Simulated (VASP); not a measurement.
A run of VASP 6.6.1:

The input POSCAR:

```
Ba2CuPdO6
1.0
    0.0000000000      5.3142020000      0.0000000000
    5.3142020000      0.0000000000      0.0000000000
    2.6571010000      2.6571010000     -4.1078760000
Cu O Pd Ba
1 6 1 2
Direct
    0.0000000000      0.0000000000      0.0000000000
    0.2440000000      0.2630000000      0.0000000000
    0.2630000000      0.7560000000      0.0000000000
    0.7560000000      0.7370000000      0.0000000000
    0.7370000000      0.2440000000      0.0000000000
    0.2810000000      0.2810000000      0.4380000000
    0.7190000000      0.7190000000      0.5620000000
    0.5000000000      0.5000000000      0.0000000000
    0.7500000000      0.2500000000      0.5000000000
    0.2500000000      0.7500000000      0.5000000000
```

The input INCAR.step1:

```
PREC = Accurate
ENCUT = 520
EDIFF = 1E-7
ISMEAR = 0
SIGMA = 0.2964
LREAL = F
LASPH = T
NELM = 80
ALGO = Normal
ISIF = 2
LWAVE = F
LCHARG = T
LMAXMIX = 4
GGA = PE
NBANDS = 50
```

Contents of KPOINTS.step1:

```
regular mesh
0
Gamma
  6 6 6
```

The input INCAR.step2:

```
PREC = Accurate
ENCUT = 520
EDIFF = 1E-7
ISMEAR = -5
SIGMA = 0.2964
LREAL = F
LASPH = T
NELM = 80
ALGO = Normal
ISIF = 2
LWAVE = F
LCHARG = F
LMAXMIX = 4
GGA = PE
LORBIT = 11
NBANDS = 50
NEDOS = 2001
ICHARG = 11
```

Contents of KPOINTS.step2:

```
regular mesh
0
Gamma
  9 9 9
```

Potentials or basis: VASP PAW PBE potentials, release 64 (Cu, O, Pd, Ba_sv).

The run is started by

```sh
$ cat potpaw_PBE.64/Cu/POTCAR potpaw_PBE.64/O/POTCAR potpaw_PBE.64/Pd/POTCAR potpaw_PBE.64/Ba_sv/POTCAR > POTCAR
$ cp INCAR.step1 INCAR
$ cp KPOINTS.step1 KPOINTS
$ mpirun -np 1 vasp_std > vasp.out
$ cp INCAR.step2 INCAR
$ cp KPOINTS.step2 KPOINTS
$ mpirun -np 1 vasp_std > vasp.out
```

Hardware: 1 thread of Intel(R) Xeon(R) Processor (Emerald Rapids) (shared host).

**Question.** How long does it take, and how much memory?

**Answer.** Wall time 17 min on 1 thread of Intel(R) Xeon(R) Processor (Emerald Rapids) (shared host), peak memory 0.64 GiB. Counts: k points 105.
